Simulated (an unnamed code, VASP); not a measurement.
## One calculation of AgI, two programs

Contents of INCAR:

```
SYSTEM = AgI
  PREC = Accurate
  ENCUT = 500
  EDIFF = 1E-6
  ISMEAR = -1
  SIGMA = 0.05
  LREAL = .False.
  LASPH = .True.
  NELM = 120
  ALGO = Normal
  ISIF = 2
  LWAVE = .False.
  LCHARG = .True.
  GGA = PE
  LELF = .True.
  LVHAR = .True.
  NBANDS = 16
  GGA_COMPAT = .False.
```

The input KPOINTS:

```
Automatic mesh
0
Gamma
  7 7 7
  0 0 0
```

File POSCAR:

```
AgI
1.0
    0.0000000000      3.2999768998      3.2999768998
    3.2999768998      0.0000000000      3.2999768998
    3.2999768998      3.2999768998      0.0000000000
I Ag
1 1
Direct
    0.7500000000      0.7500000000      0.7500000000
    0.0000000000      0.0000000000      0.0000000000
```

input.yaml

```yaml
crystal:
  lattice:
    - [0.0, 3.2999768998, 3.2999768998]
    - [3.2999768998, 0.0, 3.2999768998]
    - [3.2999768998, 3.2999768998, 0.0]
  atoms:
    - { symbol: I, position: [0.75, 0.75, 0.75] }
    - { symbol: Ag, position: [0.0, 0.0, 0.0] }
hamiltonian:
  xc: pbe
  pseudopotentials: { kind: paw, paw: { folder: soft_1 } }
kpoints:
  mp_grid: { grid: [7, 7, 7] }
scf:
  occupations: { method: fermi_dirac, width: 0.05 }
output:
  forces: true
  stress: true
  eigenvalues: true
  write_density: true
  write_potential: true
  elf: true
  volumetric_format: npy
```

Alike in both runs: task single point; functional PBE; k mesh 7 × 7 × 7; occupations fermi-dirac, width 0.05 eV; no spin polarisation.

|  | VASP | unnamed code |
| --- | --- | --- |
| version | VASP 6.6.1 | unnamed code |
| potentials or method | VASP PAW PBE potentials, release 64 (I, Ag) | unnamed-code PAW soft_1 |
| plane-wave cutoff (eV) | 500 | 420 |
| valence electrons in the cell | 18 | 36 |

VASP gave:

| Property | Result |
| --- | --- |
| gap on the k mesh at the Fermi level (eV) | 1.34 |
| least direct gap on the mesh (eV) | 1.34 |
| pressure (GPa) | 0.3 |

Problem. What did the unnamed code give for the same quantities?

Solution. gap on the k mesh at the Fermi level (eV): 1.34; least direct gap on the mesh (eV): 1.34; pressure (GPa): 0.4.

The functional is the same, so the differences come from potentials, cutoffs and numerics. VASP's potentials hold 18 valence electrons a cell and the unnamed code's 36, so a difference there can come from the potentials and not from the codes.

Neither program's run includes spin-orbit coupling. Noted on the unnamed code's run: odd divisions of the mesh miss points on the zone boundary, where band edges often lie, so the gap on the mesh can be too wide.

Run times:

|  | VASP | unnamed code |
| --- | --- | --- |
| wall time | not given | 2.6 s |
| run on | 1 core | 1 thread |
| processor | Intel Xeon 8259CL | Intel Xeon at 2.3 GHz |
| launch command | `mpirun -np 1 vasp_std > vasp.out` | `dft run input.yaml --threads 1 --pin off --max-ram 3584MiB --backend cpu --events-out ev --progress --plain --runs-dir out` |

Each time is that of a single run on a host shared with other jobs, which can slow it. A time includes anything else that the run computed. The unnamed code was a development build.
